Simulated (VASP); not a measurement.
# Ru (P6_3/mmc) in VASP: settings compared, part 3 of 3

VASP 6.6.1. Earlier steps stand in the parts before.

**4. Single point, r2SCANh**

This run uses another cell than the first one, of 13.85 Å³/atom.

Contents of POSCAR:

```
Ru
1.0
    2.7237197275      0.0000000000      0.0000000000
   -1.3618598638      2.3588104769      0.0000000000
    0.0000000000      0.0000000000      4.3102577801
Ru
2
Direct
    0.6666666667      0.3333333333      0.7500000000
    0.3333333333      0.6666666667      0.2500000000
```

Contents of INCAR.step1:

```
PREC = Accurate
ENCUT = 460
EDIFF = 1E-5
ISMEAR = -1
SIGMA = 0.05
LREAL = False
LASPH = True
NELM = 120
ALGO = Normal
ISIF = 2
LWAVE = True
LCHARG = False
GGA = PE
NBANDS = 23
GGA_COMPAT = False
```

Contents of INCAR.step2:

```
PREC = Accurate
ENCUT = 460
EDIFF = 1E-6
ISMEAR = -1
SIGMA = 0.05
LREAL = False
LASPH = True
NELM = 120
ALGO = Normal
ISIF = 2
LWAVE = False
LCHARG = False
METAGGA = R2SCAN
LHFCALC = True
AEXX = 0.1
LMIXTAU = True
PRECFOCK = Normal
ISTART = 1
NBANDS = 23
GGA_COMPAT = False
```

Contents of KPOINTS:

```
Automatic mesh
0
Gamma
  6 6 3
```

Potentials or basis: VASP PAW PBE potentials, release 64 (Ru_sv).

Run with:

```
$ cat potpaw_PBE.64/Ru_sv/POTCAR > POTCAR
$ cp INCAR.step1 INCAR
$ mpirun -np 1 vasp_std > vasp.out
$ cp INCAR.step2 INCAR
$ mpirun -np 1 vasp_std > vasp.out
```

OUTCAR:

```text
PREC = Accurate
   ENCUT = 460
   EDIFF = 1E-6
   ISMEAR = -1
   LREAL = False
   LASPH = True
   NELM = 120
   ISIF = 2
   METAGGA = R2SCAN
   LHFCALC = True
   AEXX = 0.1
   PRECFOCK = Normal
   ISTART = 1

 ion  position               nearest neighbor table
   1  0.667  0.333  0.750-   2 2.67   2 2.67   2 2.67   2 2.67   2 2.67   2 2.67
   2  0.333  0.667  0.250-   1 2.67   1 2.67   1 2.67   1 2.67   1 2.67   1 2.67

  LATTYP: Found a hexagonal cell.
 ALAT       =     2.7237197275
 C/A-ratio  =     1.5824894671

  Lattice vectors:

 A1 = (   2.7237197275,   0.0000000000,   0.0000000000)
 A2 = (  -1.3618598638,   2.3588104769,   0.0000000000)
 A3 = (   0.0000000000,   0.0000000000,   4.3102577801)

Analysis of symmetry for initial positions (statically):
=====================================================================
 Subroutine PRICEL returns:
 Original cell was already a primitive cell.

 Routine SETGRP: Setting up the symmetry group for a
 hexagonal supercell.

 Subroutine GETGRP returns: Found 24 space group operations
 (whereof 12 operations were pure point group operations)
 out of a pool of 24 trial point group operations.

The static configuration has the point symmetry D_3d.
 The point group associated with its full space group is D_6h.

Analysis of symmetry for dynamics (positions and initial velocities):
=====================================================================
 Subroutine PRICEL returns:
 Original cell was already a primitive cell.

 Routine SETGRP: Setting up the symmetry group for a
 hexagonal supercell.

 Subroutine GETGRP returns: Found 24 space group operations
 (whereof 12 operations were pure point group operations)
 out of a pool of 24 trial point group operations.

The dynamic configuration has the point symmetry D_3d.
 The point group associated with its full space group is D_6h.

 Subroutine INISYM returns: Found 24 space group operations
 (whereof 12 operations are pure point group operations),
 and found     1 'primitive' translations

----------------------------------------------------------------------------------------

                                     Primitive cell

  volume of cell :      27.6923

  direct lattice vectors                    reciprocal lattice vectors
     2.723719727  0.000000000  0.000000000     0.367144971  0.211971248  0.000000000
    -1.361859864  2.358810477  0.000000000     0.000000000  0.423942496  0.000000000
     0.000000000  0.000000000  4.310257780     0.000000000  0.000000000  0.232004685

  length of vectors
     2.723719727  2.723719728  4.310257780     0.423942496  0.423942496  0.232004685

  position of ions in fractional coordinates (direct lattice)
     0.666666667  0.333333333  0.750000000
     0.333333333  0.666666667  0.250000000

  ion indices of the primitive-cell ions
   primitive index   ion index
                 1           1
                 2           2

----------------------------------------------------------------------------------------

[... 30 lines left out ...]
  0.166667  0.166667  0.000000      6.000000
  0.333333  0.166667  0.000000     12.000000
  0.333333  0.333333  0.000000      2.000000
  0.000000  0.000000  0.333333      2.000000
  0.166667 -0.000000  0.333333     12.000000
  0.333333 -0.000000  0.333333     12.000000
  0.500000 -0.000000  0.333333      6.000000
  0.166667  0.166667  0.333333     12.000000
  0.333333  0.166667  0.333333     24.000000
  0.333333  0.333333  0.333333      4.000000
   k-points           NKPTS =     14   k-points in BZ     NKDIM =    108   number of bands    NBANDS=     23
   number of dos      NEDOS =    301   number of ions     NIONS =      2
   total plane-waves  NPLWV =  12000
   dimension x,y,z NGX =    20 NGY =   20 NGZ =   30
   dimension x,y,z NGXF=    40 NGYF=   40 NGZF=   60
   ions per type =               2
   NGX,Y,Z   is equivalent  to a cutoff of  12.21, 12.21, 11.57 a.u.
   NGXF,Y,Z  is equivalent  to a cutoff of  24.41, 24.41, 23.14 a.u.
 SYSTEM =  unknown system
   PREC   = accura    normal or accurate (medium, high low for compatibility)
   ISTART =      1    job   : 0-new  1-cont  2-samecut
   ICHARG =      0    charge: 1-file 2-atom 10-const
   ISPIN  =      1    spin polarized calculation?
   LNONCOLLINEAR =      F non collinear calculations
   LSORBIT =      F    spin-orbit coupling
   LASPH  =      T    aspherical Exc in radial PAW
   ENCUT  =  460.0 eV  33.81 Ry    5.81 a.u.   4.76  4.76  7.54*2*pi/ulx,y,z
   NELM   =    120;   NELMIN=  2; NELMDL=  0     # of ELM steps
   EDIFF  = 0.1E-05   stopping-criterion for ELM
   LREAL  =      F    real-space projection
   EDIFFG = 0.1E-04   stopping-criterion for IOM
   NSW    =      0    number of steps for IOM
   IBRION =     -1    ionic relax: 0-MD 1-quasi-New 2-CG
   NFREE  =      0    steps in history (QN), initial steepest desc. (CG)
   ISIF   =      2    stress and relaxation
   ISYM   =      3    0-nonsym 1-usesym 2-fastsym
   POTIM  = 0.5000    time-step for ionic-motion
   TEBEG  =    0.0;   TEEND  =   0.0 temperature during run
   PSTRESS=    0.0 pullay stress
   NELECT =      32.0000    total number of electrons
   NUPDOWN=      -1.0000    fix difference up-down
   EMIN   =  10.00;   EMAX   =-10.00  energy-range for DOS
   EFERMI =   0.00;   METHOD = LEGACY
   ISMEAR =    -1;   SIGMA  =   0.05  broadening in eV -4-tet -1-fermi 0-gaus
   EFERMI_NEDOS =   21; number of points for ismear=-14 and -15
   IALGO  =     38    algorithm
   IMIX   =      1    mixing-type and parameters
     AMIX     =   0.40;   BMIX     =  1.00
     AMIX_MAG =   1.60;   BMIX_MAG =  1.00
  volume/ion in A,a.u.               =      13.85        93.44
  Fermi-wavevector in a.u.,A,eV,Ry     =   1.717929  3.246415 40.154611  2.951281
  Thomas-Fermi vector in A             =   2.794837
   LORBIT       =      0    0 simple, 1 ext, 2 COOP (PROOUT), +10 PAW based schemes
   METAGGA = R2SCAN    functional components
   LHFCALC =     T    Hartree Fock is set to
   PRECFOCK=normal    Normal, Fast or Accurate (Low or Medium for compatibility)
   ENCUT4O =  -1.0   cutoff for four orbital integrals eV
   NKREDX  =     1    reduce k-point grid by
   NKREDY  =     1    reduce k-point grid by
   NKREDZ  =     1    reduce k-point grid by
   AEXX    =    0.1000 exact exchange contribution
   HFSCREEN=    0.0000 screening length (either q_TF or 0.3 A-1)
   HFSCREENC=   0.0000 screening length for correlation (either q_TF or 0.3 A-1)
   ENCUTFOCK=  -1.0 apply spherical cutoff to Coloumb kernel
   IVDW    =     0    specifies the selected vdW correction
   LEPSILON=     F    determine dielectric tensor
   LRPA    =     F    only Hartree local field effects (RPA)
 non-spin polarized calculation
  energy-cutoff  :      460.00
  volume of cell :       27.69
 maximum number of plane-waves:       626
 NGX is ok and might be reduce to    20

 number of electron      31.9999995 magnetization

 Free energy of the ion-electron system (eV)
  ---------------------------------------------------
  ext. energy  EPLUGINS =         0.00000000
  ---------------------------------------------------
  free energy    TOTEN  =       -49.84618936 eV

  energy without entropy =      -49.84406585  energy(sigma->0) =      -49.84512760

 E-fermi :  14.5038     XC(G=0): -14.0344

 val. band max:       14.3436454456   @ k =   0.1667   0.1667   0.0000
 cond. band min:      14.7052557600   @ k =   0.1667  -0.0000   0.3333
 fundamental gap:      0.3616103144
 Fermi energy:        14.5037683278

 k-point     1 :       0.0000    0.0000    0.0000
  band No.  band energies     occupation
      1     -62.4747      2.00000
      2     -62.2564      2.00000
      3     -31.7369      2.00000
      4     -30.7399      2.00000
      5     -30.7399      2.00000
      6     -30.5582      2.00000
[... 353 lines left out ...]
     22      27.3974      0.00000
     23      27.6004      0.00000

------------------------ aborting loop because EDIFF is reached ----------------------------------------

  FORCE on cell =-STRESS in cart. coord.  units (eV):
  Direction    XX          YY          ZZ          XY          YZ          ZX
  --------------------------------------------------------------------------------------
  -------------------------------------------------------------------------------------
  Total       -1.8075468     -1.8075468     -3.2146760      0.0000000      0.0000000      0.0000000
  in kB     -104.5782620   -104.5782620   -185.9897783      0.0000000      0.0000000      0.0000000
  external PRESSURE =    -131.7154341 kB  Pullay stress =       0.0000000 kB

 VOLUME and BASIS-vectors are now :
 -----------------------------------------------------------------------------
  energy-cutoff  :      460.00
  volume of cell :       27.69
      direct lattice vectors                 reciprocal lattice vectors
     2.723719727  0.000000000  0.000000000     0.367144971  0.211971248  0.000000000
    -1.361859864  2.358810477  0.000000000     0.000000000  0.423942496  0.000000000
     0.000000000  0.000000000  4.310257780     0.000000000  0.000000000  0.232004685

 POSITION                                       TOTAL-FORCE (eV/Angst)
 -----------------------------------------------------------------------------------
      1.36186      0.78627      3.23269        -0.000000      0.000000     -0.000000
     -0.00000      1.57254      1.07756         0.000000     -0.000000      0.000000
 -----------------------------------------------------------------------------------
    total drift:                                0.000000      0.000000     -0.000000

  FREE ENERGIE OF THE ION-ELECTRON SYSTEM (eV)
  ---------------------------------------------------
  free  energy   TOTEN  =       -49.8461893556 eV

  energy  without entropy=      -49.8440658515  energy(sigma->0) =      -49.84512760
```

Run time: 23 min. Hardware: 1 thread of AMD EPYC 7R43 (Zen 3), shared host; peak memory 0.12 GiB.

Results:

```
Free energy            : -49.8462 eV
Pressure               : -13.2 GPa
Band gap on the k mesh : zero (bands 16 and 17 overlap by 3.64 eV)
```

Levels at points of the mesh, in eV from the Fermi level:
| k point | band 13 | band 14 | band 15 | band 16 | band 17 | band 18 | band 19 | band 20 |
| --- | --- | --- | --- | --- | --- | --- | --- | --- |
| (0.00, 0.00, 0.00) | -2.74 | -2.26 | -2.26 | -1.73 | -1.73 | 1.44 | 1.44 | 1.47 |
| (0.50, 0.00, 0.00) | -2.43 | -2.05 | -1.77 | 1.73 | 2.17 | 2.19 | 4.53 | 6.73 |

Caveat: the k points lie up to 0.49 Å⁻¹ apart, too coarse for converged energies and pressures of a metal; the PAW data sets were made with another functional, which shifts forces and pressure a little.

**5. Single point, r2SCAN0**

This run uses another cell than the first one, of 13.57 Å³/atom.

Contents of POSCAR:

```
Ru
1.0
    2.7058000000      0.0000000000      0.0000000000
   -1.3529000000      2.3432915376      0.0000000000
    0.0000000000      0.0000000000      4.2819000000
Ru
2
Direct
    0.6666666667      0.3333333333      0.7500000000
    0.3333333333      0.6666666667      0.2500000000
```

Contents of INCAR.step1:

```
  ALGO = Normal
  EDIFF = 1E-5
  ENCUT = 460
  GGA = PE
  GGA_COMPAT = F
  ISIF = 2
  ISMEAR = -1
  LASPH = T
  LREAL = F
  LWAVE = T
  NBANDS = 23
  NELM = 120
  PREC = Accurate
  SIGMA = 0.05
```

Contents of INCAR.step2:

```
  AEXX = 0.25
  ALGO = Normal
  EDIFF = 1E-6
  ENCUT = 460
  GGA_COMPAT = F
  ISIF = 2
  ISMEAR = -1
  ISTART = 1
  LASPH = T
  LCHARG = T
  LELF = T
  LHFCALC = T
  LMIXTAU = T
  LREAL = F
  LVHAR = T
  LWAVE = F
  METAGGA = R2SCAN
  NBANDS = 23
  NELM = 120
  PREC = Accurate
  PRECFOCK = Normal
  SIGMA = 0.05
```

Contents of KPOINTS:

```
k-points
0
Gamma
  6 6 3
```

Run with:

```
$ cat potpaw_PBE.64/Ru_sv/POTCAR > POTCAR
$ cp INCAR.step1 INCAR
$ mpirun -np 1 vasp_std > vasp.out
$ cp INCAR.step2 INCAR
$ mpirun -np 1 vasp_std > vasp.out
```

Run time: 37 min. Hardware: 1 thread of AMD EPYC 7R43 (Zen 3), shared host; peak memory 0.12 GiB.

The run converged. Its results:

| Quantity | Value |
| --- | --- |
| Free energy | -48.4004 eV |
| Pressure | -14.3 GPa |
| Band gap on the k mesh | zero (bands 16 and 17 overlap by 4.55 eV) |

Stress tensor (GPa, compression positive):
```
-11.01   0.00   0.00
  0.00 -11.01   0.00
  0.00   0.00 -20.81
```

Levels at points of the mesh, in eV from the Fermi level:
```csv
k point,band 13,band 14,band 15,band 16,band 17,band 18,band 19,band 20
"(0.00, 0.00, 0.00)",-3.30,-2.84,-2.84,-2.28,-2.28,1.67,1.82,1.82
"(0.50, 0.00, 0.00)",-3.00,-2.46,-2.20,2.20,2.64,2.69,5.23,7.55
```

Caveat: the k points lie up to 0.49 Å⁻¹ apart, too coarse for converged energies and pressures of a metal; the PAW data sets were made with another functional, which shifts forces and pressure a little.

**6. Single point, r2SCAN**

This run uses another cell than the first one, of 14.39 Å³/atom.

Contents of POSCAR:

```
Ru
1.0
    2.7588683749      0.0000000000      0.0000000000
   -1.3794341875      2.3892500984      0.0000000000
    0.0000000000      0.0000000000      4.3658801443
Ru
2
Direct
    0.6666666667      0.3333333333      0.7500000000
    0.3333333333      0.6666666667      0.2500000000
```

Contents of INCAR.step1:

```
SYSTEM = Ru
  ALGO = Normal
  EDIFF = 1E-5
  ENCUT = 620
  GGA = PE
  GGA_COMPAT = .False.
  ISMEAR = -1
  LASPH = .True.
  LCHARG = .False.
  LREAL = .False.
  LWAVE = .True.
  NBANDS = 23
  NELM = 120
  PREC = Accurate
  SIGMA = 0.05
```

Contents of INCAR.step2:

```
SYSTEM = Ru
  ALGO = Normal
  EDIFF = 1E-6
  ENCUT = 620
  GGA_COMPAT = .False.
  ISIF = 2
  ISMEAR = -1
  ISTART = 1
  LASPH = .True.
  LCHARG = .True.
  LELF = .True.
  LMIXTAU = .True.
  LREAL = .False.
  LVHAR = .True.
  LWAVE = .False.
  METAGGA = R2SCAN
  NBANDS = 23
  NELM = 120
  PREC = Accurate
  SIGMA = 0.05
```

Contents of KPOINTS:

```
k-points
0
Gamma
  11 11 6
  0 0 0
```

Potentials or basis: VASP PAW PBE potentials, release 64 (Ru_sv).

Run with:

```
$ cat potpaw_PBE.64/Ru_sv/POTCAR > POTCAR
$ cp INCAR.step1 INCAR
$ mpirun -np 1 vasp_std > vasp.out
$ cp INCAR.step2 INCAR
$ mpirun -np 1 vasp_std > vasp.out
```

OUTCAR:

```text
SYSTEM = Ru
   EDIFF = 1E-6
   ENCUT = 620
   ISIF = 2
   ISMEAR = -1
   ISTART = 1
   LASPH = .True.
   LREAL = .False.
   METAGGA = R2SCAN
   NELM = 120
   PREC = Accurate

 ion  position               nearest neighbor table
   1  0.667  0.333  0.750-   2 2.70   2 2.70   2 2.70   2 2.70   2 2.70   2 2.70
   2  0.333  0.667  0.250-   1 2.70   1 2.70   1 2.70   1 2.70   1 2.70   1 2.70

  LATTYP: Found a hexagonal cell.
 ALAT       =     2.7588683749
 C/A-ratio  =     1.5824894671

  Lattice vectors:

 A1 = (   2.7588683749,   0.0000000000,   0.0000000000)
[... 192 lines left out ...]
      5     -30.1514      2.00000
      6     -29.9990      2.00000
[... 613 lines left out ...]
     22      28.9856      0.00000
     23      30.5397      0.00000

 [... further k-points ...]
[... 5 lines left out ...]
  --------------------------------------------------------------------------------------
  -------------------------------------------------------------------------------------
  Total       -3.2074739     -3.2074739     -3.5673315      0.0000000      0.0000000     -0.0000000
  in kB     -178.5703357   -178.5703357   -198.6047593      0.0000000      0.0000000     -0.0000000
  external PRESSURE =    -185.2484769 kB  Pullay stress =       0.0000000 kB

 VOLUME and BASIS-vectors are now :
 -----------------------------------------------------------------------------
  energy-cutoff  :      620.00
  volume of cell :       28.78
      direct lattice vectors                 reciprocal lattice vectors
     2.758868375  0.000000000  0.000000000     0.362467456  0.209270683  0.000000000
    -1.379434188  2.389250098  0.000000000     0.000000000  0.418541366  0.000000000
     0.000000000  0.000000000  4.365880144     0.000000000  0.000000000  0.229048890

 POSITION                                       TOTAL-FORCE (eV/Angst)
 -----------------------------------------------------------------------------------
      1.37943      0.79642      3.27441        -0.000000      0.000000      0.000000
     -0.00000      1.59283      1.09147         0.000000     -0.000000      0.000000
 -----------------------------------------------------------------------------------
    total drift:                               -0.000000      0.000000     -0.000000

  FREE ENERGIE OF THE ION-ELECTRON SYSTEM (eV)
  ---------------------------------------------------
  free  energy   TOTEN  =       -50.8299355041 eV

  energy  without entropy=      -50.8124954836  energy(sigma->0) =      -50.82121549
```

OSZICAR.step1:

```text
N       E                     dE             d eps       ncg     rms          rms(c)
DAV:   1     0.476127239248E+03    0.47613E+03   -0.23219E+04  2952   0.182E+03
DAV:   2    -0.639125972895E+01   -0.48252E+03   -0.46452E+03  3385   0.573E+02
DAV:   3    -0.197293406498E+02   -0.13338E+02   -0.13114E+02  3435   0.107E+02
DAV:   4    -0.198503963599E+02   -0.12106E+00   -0.12098E+00  3378   0.112E+01
DAV:   5    -0.198522190398E+02   -0.18227E-02   -0.18227E-02  3526   0.132E+00    0.235E+01
DAV:   6    -0.185538776624E+02    0.12983E+01   -0.32414E+00  3203   0.175E+01    0.360E+00
DAV:   7    -0.185101370038E+02    0.43741E-01   -0.12032E-01  3469   0.277E+00    0.945E-01
DAV:   8    -0.185052562050E+02    0.48808E-02   -0.72128E-03  3182   0.102E+00    0.165E-01
DAV:   9    -0.185053739359E+02   -0.11773E-03   -0.28936E-04  4142   0.192E-01    0.320E-02
DAV:  10    -0.185053912819E+02   -0.17346E-04   -0.16459E-05  2534   0.338E-02    0.517E-03
DAV:  11    -0.185053900931E+02    0.11888E-05   -0.15280E-06  1801   0.132E-02
   1 F= -.18505390E+02 E0= -.18496266E+02  d E =-.182492E-01
```

It took 98 s on 1 thread of Intel Xeon Platinum 8488C (Sapphire Rapids), shared host; peak memory 0.18 GiB.

What came out:

* Free energy: -50.8299 eV
* Pressure: -18.5 GPa
* Band gap on the k mesh: zero (bands 16 and 17 overlap by 2.92 eV)

Stress tensor (GPa, compression positive):
```
-17.86   0.00   0.00
  0.00 -17.86   0.00
  0.00   0.00 -19.86
```

Caveat: the cell stands under tension; the PAW data sets were made with another functional, which shifts forces and pressure a little.

**7. Overview**

```tsv
level	cell	k mesh	cutoff (eV)	grid for exact exchange (PRECFOCK)	share of exact exchange	gap on the mesh (eV)	pressure (GPa)
r2SCANh	a = 2.669, b = 2.669, c = 4.224 Å, angles 90.0, 90.0, 120.0°, 2 atoms	6 × 6 × 3	460	Normal	0.1	none	7.8
r2SCAN+rVV10	a = 2.741, b = 2.741, c = 4.338 Å, angles 90.0, 90.0, 120.0°, 2 atoms	11 × 11 × 6	620	-	-	none	-15.8
r2SCANh	a = 2.724, b = 2.724, c = 4.310 Å, angles 90.0, 90.0, 120.0°, 2 atoms	6 × 6 × 3	460	Normal	0.1	none	-13.2
r2SCAN0	a = 2.706, b = 2.706, c = 4.282 Å, angles 90.0, 90.0, 120.0°, 2 atoms	6 × 6 × 3	460	Normal	0.25	none	-14.3
r2SCAN	a = 2.759, b = 2.759, c = 4.366 Å, angles 90.0, 90.0, 120.0°, 2 atoms	11 × 11 × 6	620	-	-	none	-18.5
```

Alike in all rows: task single point; potentials or basis VASP PAW PBE potentials, release 64 (Ru_sv); no spin polarisation; smearing fermi-dirac 0.05 eV.

Caveats: some runs use coarse meshes; the PAW data sets were made with another functional, which shifts forces and pressure a little; the cell stands under tension (at least some runs).

Absolute energies hang on the potentials; compare differences alone.

The gap in the log of VASP goes by the Fermi energy; the results here count the filled bands.